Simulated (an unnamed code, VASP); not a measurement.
Two plane-wave programs on Y2N

File INCAR:

```
SYSTEM = Y2N
  PREC = Accurate
  ENCUT = 600
  EDIFF = 1E-6
  ISMEAR = 0
  SIGMA = 0.1
  LREAL = .False.
  LASPH = .True.
  NELM = 100
  ALGO = Normal
  ISIF = 3
  LWAVE = .False.
  LCHARG = .False.
  GGA = PE
  IBRION = 2
  NSW = 100
  EDIFFG = -0.01
```

KPOINTS

```
regular mesh
0
Gamma
  8 8 8
  0 0 0
```

The input POSCAR:

```
Y2N
1.0
    5.2607302616      0.0000000000      0.0000000000
    0.0000000000      5.2607302616      0.0000000000
    0.0000000000      0.0000000000      5.2607302616
Y N
4 2
Direct
    0.2500000000      0.2500000000      0.2500000000
    0.2500000000      0.7500000000      0.7500000000
    0.7500000000      0.7500000000      0.2500000000
    0.7500000000      0.2500000000      0.7500000000
    0.0000000000      0.0000000000      0.0000000000
    0.5000000000      0.5000000000      0.5000000000
```

Input for the unnamed code:

```yaml
crystal:
  lattice:
    - [5.2607302616, 0.0, 0.0]
    - [0.0, 5.2607302616, 0.0]
    - [0.0, 0.0, 5.2607302616]
  atoms:
    - { symbol: "Y", position: [0.25, 0.25, 0.25] }
    - { symbol: "Y", position: [0.25, 0.75, 0.75] }
    - { symbol: "Y", position: [0.75, 0.75, 0.25] }
    - { symbol: "Y", position: [0.75, 0.25, 0.75] }
    - { symbol: "N", position: [0.0, 0.0, 0.0] }
    - { symbol: "N", position: [0.5, 0.5, 0.5] }
basis:
  ecutwfc: 420
kpoints:
  mp_grid: { grid: [8, 8, 8] }
hamiltonian:
  xc: pbe
scf:
  occupations: { method: gaussian, width: 0.1 }
output:
  forces: true
  stress: true
  eigenvalues: true
relax:
  adjacent_minimum: "off"
  f_tol: 0.01
  max_steps: 80
  cell: { stress_tol: 0.05 }
```

Alike in both runs: task relaxation of cell and atoms; functional PBE; k mesh 8 × 8 × 8; occupations gaussian, width 0.1 eV; no spin polarisation.

|  | VASP | unnamed code |
| --- | --- | --- |
| version | VASP 6.6.1 | unnamed code |
| potentials or method | VASP PAW PBE potentials, release 64 (Y_sv, N) | scalar-relativistic, plane waves, PAW |
| plane-wave cutoff (eV) | 600 | 420 |
| valence electrons in the cell | 54 | 54 |

```tsv
	VASP	unnamed code	unnamed code less VASP
gap on the k mesh at the Fermi level, each at its own relaxed structure (eV)	none	none	-
relaxed volume (Å³/atom)	24.17	24.21	+0.044
relaxed length of the cell vector where the two differ most in proportion (Å)	5.254	5.257	+0.0032
```

A gap of «none» marks a metal or a gap that the smearing closes.

Cost of the runs:

|  | unnamed code | VASP |
| --- | --- | --- |
| wall time | 55 s | not given |
| run on | 1 thread | 1 core |
| processor | Intel Xeon Platinum 8259CL (Skylake/Cascade Lake) | AMD EPYC 7R13 |
| launch command | `dft run input.yaml --threads 1 --pin off --max-ram 2560MiB --backend cpu --events-out ev --progress --plain --runs-dir out` | `mpirun -np 1 vasp_std > vasp.out` |

Each run was timed once on a shared host, so it is rough. The unnamed code's time covers its whole relaxation, of 4 steps. The unnamed code was a development build. These times show the scale of the cost.
